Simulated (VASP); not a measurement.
Runs of VASP 6.6.1 on Fe. The structure is that of space group Fm-3m (No. 225), or close to it. The cells are those of the table. 

```tsv
cell	gap on the mesh (eV)	pressure (GPa)
a = 2.338 Å, angles 60.0°, 1 atom	none	(b)
a = 2.534 Å, angles 60.0°, 1 atom	none	-24.7
a = 2.504 Å, angles 60.0°, 1 atom	none	(a)
a = 2.440 Å, angles 60.0°, 1 atom	none	-0.5
a = 2.373 Å, angles 60.0°, 1 atom	none	27.7
```

Alike in all rows: task single point; level PBE; potentials or basis VASP PAW PBE potentials, release 64 (Fe); no spin polarisation; k mesh 26 × 26 × 26; cutoff (eV) 520; smearing fermi-dirac 0.1 eV.

**Question.** Fill in the values left out.

**Answer.** (a) -18.4; (b) 47.5.

Caveats: the run has no spin polarisation.

A gap of «none» marks levels without a gap at the run's occupations.

Timing: 5 timed runs behind this (PBE single point) took 34 to 46 s of wall time each (median 39 s), on one MPI rank of Intel Xeon Platinum 8259CL (Skylake/Cascade Lake). The hosts were shared, so the times are rough.
